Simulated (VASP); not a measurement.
# Ge (Cmcm) in VASP: a series of runs, part 2 of 2

VASP 6.6.1. Earlier steps stand in the parts before.

### Step 3. Single point, LDA

Contents of INCAR:

```
SYSTEM = Ge
PREC = Accurate ; ENCUT = 500
EDIFF = 1E-6 ; ISMEAR = -1
SIGMA = 0.1 ; LREAL = .FALSE.
LASPH = .TRUE. ; NELM = 120
ALGO = Normal ; ISIF = 2
LWAVE = .FALSE. ; LCHARG = .FALSE.
NBANDS = 21 ; GGA_COMPAT = .FALSE.
```

Contents of KPOINTS:

```
Automatic mesh
0
G
  4 4 2
  0 0 0
```

Contents of POSCAR:

```
Ge
1.0
    1.4880529300     -2.5946896100      0.0000000000
    1.4880529300      2.5946896100      0.0000000000
    0.0000000000      0.0000000000      4.7275957900
Ge
2
Direct
    0.6665533705      0.3334466295      0.2500000005
    0.3334466295      0.6665533705      0.7499999995
```

Potentials or basis: VASP PAW LDA potentials, release 64 (Ge_d).

Launch:

```bash
> cat potpaw_LDA.64/Ge_d/POTCAR > POTCAR
> mpirun -np 1 vasp_std > vasp.out
```

OUTCAR:

```text
SYSTEM = Ge
   PREC = Accurate
   ENCUT = 500
   EDIFF = 1E-6
   ISMEAR = -1
   LREAL = .FALSE.
   LASPH = .TRUE.
   NELM = 120
   ISIF = 2

 ion  position               nearest neighbor table
   1  0.667  0.333  0.250-
   2  0.333  0.667  0.750-

  LATTYP: Found a base centered orthorhombic cell.
 ALAT       =     2.9761058600
 B/A-ratio  =     1.7436809926
 C/A-ratio  =     1.5885173486

  Lattice vectors:

 A1 = (   1.4880529300,  -2.5946896100,   0.0000000000)
 A2 = (   1.4880529300,   2.5946896100,   0.0000000000)
 A3 = (   0.0000000000,   0.0000000000,   4.7275957900)

Analysis of symmetry for initial positions (statically):
=====================================================================
 Subroutine PRICEL returns:
 Original cell was already a primitive cell.

 Routine SETGRP: Setting up the symmetry group for a
 base centered orthorhombic supercell.

 Subroutine GETGRP returns: Found  8 space group operations
 (whereof  4 operations were pure point group operations)
 out of a pool of  8 trial point group operations.

The static configuration has the point symmetry C_2h.
 The point group associated with its full space group is D_2h.

Analysis of symmetry for dynamics (positions and initial velocities):
=====================================================================
 Subroutine PRICEL returns:
 Original cell was already a primitive cell.

 Routine SETGRP: Setting up the symmetry group for a
 base centered orthorhombic supercell.

 Subroutine GETGRP returns: Found  8 space group operations
 (whereof  4 operations were pure point group operations)
 out of a pool of  8 trial point group operations.

The dynamic configuration has the point symmetry C_2h.
 The point group associated with its full space group is D_2h.

 Subroutine INISYM returns: Found  8 space group operations
 (whereof  4 operations are pure point group operations),
 and found     1 'primitive' translations

----------------------------------------------------------------------------------------

                                     Primitive cell

  volume of cell :      36.5068

  direct lattice vectors                    reciprocal lattice vectors
     1.488052930 -2.594689610  0.000000000     0.336009553 -0.192701277  0.000000000
     1.488052930  2.594689610  0.000000000     0.336009553  0.192701277  0.000000000
     0.000000000  0.000000000  4.727595790     0.000000000  0.000000000  0.211524006

  length of vectors
     2.991106099  2.991106099  4.727595790     0.387345068  0.387345068  0.211524006

  position of ions in fractional coordinates (direct lattice)
     0.666553370  0.333446630  0.250000001
     0.333446630  0.666553370  0.749999999

  ion indices of the primitive-cell ions
   primitive index   ion index
                 1           1
                 2           2

----------------------------------------------------------------------------------------

 KPOINTS: Automatic mesh

Automatic generation of k-mesh.
 Grid dimensions read from file:
 generate k-points for:    4    4    2

 Generating k-lattice:

  Cartesian coordinates                     Fractional coordinates (reciprocal lattice)
     0.084002388 -0.048175319  0.000000000     0.250000000  0.000000000  0.000000000
     0.084002388  0.048175319  0.000000000     0.000000000  0.250000000  0.000000000
     0.000000000  0.000000000  0.105762003     0.000000000  0.000000000  0.500000000

  Length of vectors
     0.096836267  0.096836267  0.105762003

  Shift w.r.t. Gamma in fractional coordinates (k-lattice)
     0.000000000  0.000000000  0.000000000

 Subroutine IBZKPT returns following result:
 ===========================================

 Found     14 irreducible k-points:

 Following reciprocal coordinates:
            Coordinates               Weight
  0.000000  0.000000  0.000000      1.000000
  0.250000 -0.000000  0.000000      4.000000
  0.500000 -0.000000  0.000000      2.000000
  0.250000  0.250000  0.000000      2.000000
  0.500000  0.250000  0.000000      4.000000
 -0.250000  0.250000  0.000000      2.000000
  0.500000  0.500000  0.000000      1.000000
  0.000000  0.000000  0.500000      1.000000
  0.250000 -0.000000  0.500000      4.000000
  0.500000 -0.000000  0.500000      2.000000
  0.250000  0.250000  0.500000      2.000000
  0.500000  0.250000  0.500000      4.000000
 -0.250000  0.250000  0.500000      2.000000
  0.500000  0.500000  0.500000      1.000000
   k-points           NKPTS =     14   k-points in BZ     NKDIM =     14   number of bands    NBANDS=     21
   number of dos      NEDOS =    301   number of ions     NIONS =      2
   total plane-waves  NPLWV =  20736
   dimension x,y,z NGX =    24 NGY =   24 NGZ =   36
   dimension x,y,z NGXF=    48 NGYF=   48 NGZF=   72
   ions per type =               2
   NGX,Y,Z   is equivalent  to a cutoff of  13.34, 13.34, 12.66 a.u.
   NGXF,Y,Z  is equivalent  to a cutoff of  26.68, 26.68, 25.32 a.u.
 SYSTEM =  Ge
   PREC   = accura    normal or accurate (medium, high low for compatibility)
   ISTART =      0    job   : 0-new  1-cont  2-samecut
   ICHARG =      2    charge: 1-file 2-atom 10-const
   ISPIN  =      1    spin polarized calculation?
   LNONCOLLINEAR =      F non collinear calculations
   LSORBIT =      F    spin-orbit coupling
   LASPH  =      T    aspherical Exc in radial PAW
   ENCUT  =  500.0 eV  36.75 Ry    6.06 a.u.   5.45  5.45  8.62*2*pi/ulx,y,z
   NELM   =    120;   NELMIN=  2; NELMDL= -5     # of ELM steps
   EDIFF  = 0.1E-05   stopping-criterion for ELM
   LREAL  =      F    real-space projection
   EDIFFG = 0.1E-04   stopping-criterion for IOM
   NSW    =      0    number of steps for IOM
   IBRION =     -1    ionic relax: 0-MD 1-quasi-New 2-CG
   NFREE  =      0    steps in history (QN), initial steepest desc. (CG)
   ISIF   =      2    stress and relaxation
   ISYM   =      2    0-nonsym 1-usesym 2-fastsym
   POTIM  = 0.5000    time-step for ionic-motion
   TEBEG  =    0.0;   TEEND  =   0.0 temperature during run
   PSTRESS=    0.0 pullay stress
   NELECT =      28.0000    total number of electrons
   NUPDOWN=      -1.0000    fix difference up-down
   EMIN   =  10.00;   EMAX   =-10.00  energy-range for DOS
   EFERMI =   0.00;   METHOD = LEGACY
   ISMEAR =    -1;   SIGMA  =   0.10  broadening in eV -4-tet -1-fermi 0-gaus
   EFERMI_NEDOS =   21; number of points for ismear=-14 and -15
   IALGO  =     38    algorithm
   IMIX   =      4    mixing-type and parameters
     AMIX     =   0.40;   BMIX     =  1.00
     AMIX_MAG =   1.60;   BMIX_MAG =  1.00
  volume/ion in A,a.u.               =      18.25       123.18
  Fermi-wavevector in a.u.,A,eV,Ry     =   1.498544  2.831837 30.553702  2.245634
  Thomas-Fermi vector in A             =   2.610289
   LORBIT       =      0    0 simple, 1 ext, 2 COOP (PROOUT), +10 PAW based schemes
   GGA     = CA    functional components
   LHFCALC =     F    Hartree Fock is set to
   AEXX    =    0.0000 exact exchange contribution
   IVDW    =     0    specifies the selected vdW correction
   LEPSILON=     F    determine dielectric tensor
   LRPA    =     F    only Hartree local field effects (RPA)
 non-spin polarized calculation
  energy-cutoff  :      500.00
  volume of cell :       36.51
 maximum number of plane-waves:       957
 NGX is ok and might be reduce to    24

 number of electron      28.0000012 magnetization

 Free energy of the ion-electron system (eV)
  ---------------------------------------------------
  ext. energy  EPLUGINS =         0.00000000
  ---------------------------------------------------
  free energy    TOTEN  =        -9.89523913 eV

  energy without entropy =       -9.82640046  energy(sigma->0) =       -9.86081980

 E-fermi :   6.3684     XC(G=0): -11.7546

 val. band max:        6.2970573419   @ k =  -0.2500   0.2500   0.0000
 cond. band min:       6.3896625840   @ k =   0.2500  -0.0000   0.0000
 fundamental gap:      0.0926052421
 Fermi energy:         6.3683881259

 k-point     1 :       0.0000    0.0000    0.0000
  band No.  band energies     occupation
      1     -18.0303      2.00000
      2     -18.0187      2.00000
      3     -18.0156      2.00000
      4     -18.0119      2.00000
      5     -18.0064      2.00000
      6     -18.0033      2.00000
[... 310 lines left out ...]
      5     -17.9736      2.00000
      6     -17.9736      2.00000
[... 13 lines left out ...]
     20      15.6159      0.00000
     21      16.9039      0.00000

------------------------ aborting loop because EDIFF is reached ----------------------------------------

  FORCE on cell =-STRESS in cart. coord.  units (eV):
  Direction    XX          YY          ZZ          XY          YZ          ZX
  --------------------------------------------------------------------------------------
  -------------------------------------------------------------------------------------
  Total       -0.9683305     -0.7970141     -1.7326912      0.0000000     -0.0000000      0.0000000
  in kB      -42.4971747    -34.9786025    -76.0427167      0.0000000     -0.0000000      0.0000000
  external PRESSURE =     -51.1728313 kB  Pullay stress =       0.0000000 kB

 VOLUME and BASIS-vectors are now :
 -----------------------------------------------------------------------------
  energy-cutoff  :      500.00
  volume of cell :       36.51
      direct lattice vectors                 reciprocal lattice vectors
     1.488052930 -2.594689610  0.000000000     0.336009553 -0.192701277  0.000000000
     1.488052930  2.594689610  0.000000000     0.336009553  0.192701277  0.000000000
     0.000000000  0.000000000  4.727595790     0.000000000  0.000000000  0.211524006

 POSITION                                       TOTAL-FORCE (eV/Angst)
 -----------------------------------------------------------------------------------
      1.48805     -0.86431      1.18190         0.000000      0.006542      0.000000
      1.48805      0.86431      3.54570         0.000000     -0.006542      0.000000
 -----------------------------------------------------------------------------------
    total drift:                               -0.000001      0.000000      0.000000

  FREE ENERGIE OF THE ION-ELECTRON SYSTEM (eV)
  ---------------------------------------------------
  free  energy   TOTEN  =        -9.8952391344 eV

  energy  without entropy=       -9.8264004595  energy(sigma->0) =       -9.86081980
```

OSZICAR:

```text
N       E                     dE             d eps       ncg     rms          rms(c)
DAV:   1     0.178311414370E+03    0.17831E+03   -0.14310E+04   681   0.371E+03
DAV:   2     0.137355454625E+02   -0.16458E+03   -0.15930E+03   593   0.611E+02
DAV:   3    -0.924057061530E+01   -0.22976E+02   -0.22754E+02   638   0.130E+02
DAV:   4    -0.993170995919E+01   -0.69114E+00   -0.69046E+00   678   0.255E+01
DAV:   5    -0.994201536865E+01   -0.10305E-01   -0.10305E-01   654   0.339E+00    0.176E+00
DAV:   6    -0.990909489144E+01    0.32920E-01   -0.29241E-02   820   0.260E+00    0.935E-01
DAV:   7    -0.989576486218E+01    0.13330E-01   -0.16981E-02   790   0.151E+00    0.957E-02
DAV:   8    -0.989523868845E+01    0.52617E-03   -0.13076E-03   696   0.642E-01    0.338E-02
DAV:   9    -0.989523907264E+01   -0.38419E-06   -0.32330E-05   616   0.694E-02    0.864E-03
DAV:  10    -0.989523913436E+01   -0.61711E-07   -0.10452E-06   503   0.154E-02
   1 F= -.98952391E+01 E0= -.98608198E+01  d E =-.688387E-01
```

Run time: 3.8 s. Hardware: 1 thread of Intel Xeon 8481C, shared host; peak memory 0.13 GiB.

What came out:

```yaml
Free_energy: -9.8952 eV
Pressure: -5.1 GPa
Largest_force: 0.007 eV/Å
Band_gap_on_the_k_mesh: zero (bands 14 and 15 overlap by 7.93 eV)
```

Forces on the atoms (eV/Å):
```
Ge   0.000  0.007  0.000
Ge   0.000 -0.007  0.000
```

Caveat: the k points lie up to 0.66 Å⁻¹ apart, too coarse for converged energies and pressures of a metal.

The gap in the log of VASP goes by the Fermi energy; the results here count the filled bands.